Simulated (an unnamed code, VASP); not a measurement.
## Al2Cu: VASP beside the unnamed code

The input INCAR:

```
ALGO     = Normal         # electronic algorithm
EDIFF    = 1E-7           # SCF threshold, eV
EDIFFG   = -0.01          # ionic threshold
ENCUT    = 600            # plane-wave cutoff, eV
GGA      = PE             # functional
IBRION   = 2              # ionic algorithm
ISIF     = 3              # what is computed and relaxed
ISMEAR   = 0              # smearing method
LASPH    = True           # aspherical terms in the spheres
LCHARG   = False          # write CHGCAR
LREAL    = False          # projectors in reciprocal space
LWAVE    = False          # write WAVECAR
NELM     = 80             # most SCF steps
NSW      = 80             # ionic steps
PREC     = Accurate       # precision mode
SIGMA    = 0.1            # smearing width, eV
```

The input KPOINTS:

```
k-points
0
Gamma
  12 12 12
```

Contents of POSCAR:

```
Al2Cu
1.0
    0.0000000000      2.8905732877      2.8905732877
    2.8905732877      0.0000000000      2.8905732877
    2.8905732877      2.8905732877      0.0000000000
Al Cu
2 1
Direct
    0.2500000000      0.2500000000      0.2500000000
    0.7500000000      0.7500000000      0.7500000000
    0.0000000000      0.0000000000      0.0000000000
```

Input for the unnamed code:

```yaml
crystal:
  lattice:
    - [0.0, 2.8905732877, 2.8905732877]
    - [2.8905732877, 0.0, 2.8905732877]
    - [2.8905732877, 2.8905732877, 0.0]
  atoms:
    - { symbol: Al, position: [0.25, 0.25, 0.25] }
    - { symbol: Al, position: [0.75, 0.75, 0.75] }
    - { symbol: Cu, position: [0.0, 0.0, 0.0] }
basis:
  ecutwfc: 420
kpoints:
  mp_grid: { grid: [12, 12, 12] }
hamiltonian:
  xc: pbe
scf:
  occupations: { method: gaussian, width: 0.1 }
output:
  forces: true
  stress: true
  eigenvalues: true
relax:
  adjacent_minimum: "off"
  f_tol: 0.01
  max_steps: 60
  cell: { stress_tol: 0.1 }
```

Alike in both runs: task relaxation of cell and atoms; functional PBE; k mesh 12 × 12 × 12; occupations gaussian, width 0.1 eV; no spin polarisation.

|  | VASP | unnamed code |
| --- | --- | --- |
| version | VASP 6.6.1 | unnamed code |
| potentials or method | VASP PAW PBE potentials, release 64 (Al, Cu), cutoff 600 eV | scalar-relativistic, plane waves, PAW |
| valence electrons in the cell | 17 | 25 |

```csv
,VASP,unnamed code,unnamed code less VASP
"gap on the k mesh at the Fermi level, each at its own relaxed structure (eV)",none,none,-
relaxed volume (Å³/atom),16.15,16.11,-0.035
relaxed cell length with the largest relative difference (Å),4.092,4.089,-0.0030
```

A gap of «none» marks a metal or a gap that the smearing closes. VASP's potentials hold 17 valence electrons a cell and the unnamed code's 25, so a difference there can come from the potentials and not from the codes.
